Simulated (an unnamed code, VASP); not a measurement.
**Sn2HO2: VASP beside the unnamed code**

```
CELL_PARAMETERS angstrom
3.82016 0.00000 0.00000
0.00000 3.82016 0.00000
0.00000 0.00000 19.46304
ATOMIC_POSITIONS crystal
Sn 0.75000 0.25000 0.20552
Sn 0.25000 0.75000 0.32693
O 0.25000 0.25000 0.26622
O 0.75000 0.75000 0.26622
H 0.75000 0.25000 0.43996
```

Alike in both runs: task single point; functional PBE; dispersion D3(BJ); k mesh 7 × 7 × 1; occupations gaussian, width 0.05 eV; collinear spin.

```csv
,VASP,unnamed code
version,VASP 6.6.1,unnamed code
potentials or method,"VASP PAW PBE potentials, release 64 (Sn_d, O, H)","scalar-relativistic, plane waves, PAW"
plane-wave cutoff (eV),640,420
valence electrons in the cell,41,41
```

VASP gave:

```
gap on the k mesh at the Fermi level (eV)                     : 1.43
least direct gap on the mesh (eV)                             : 1.59
rms of the force components (eV/Å)                            : 0.061
net moment per atom (μB)                                      : 0.20
size of the moment on the site where the two differ most (μB) : 0.36
```

**Question.** Estimate the unnamed code's values.

**Answer.** gap on the k mesh at the Fermi level (eV): 1.44; least direct gap on the mesh (eV): 1.61; rms of the force components (eV/Å): 0.042; net moment per atom (μB): 0.20; size of the moment on the site where the two differ most (μB): 0.86.

Site moments also hang on the region over which each program counts them.

Time and hardware:

- unnamed code: 24 s of wall time on 1 thread of an Arm Neoverse V1, started by `dft run input.yaml --threads 1 --pin off --max-ram 3072MiB --backend cpu --events-out ev --progress --plain --runs-dir out`.

Each time is that of a single run on a host shared with other jobs, which can slow it. A run may also have computed things that aren't shown. The unnamed code was a development build.
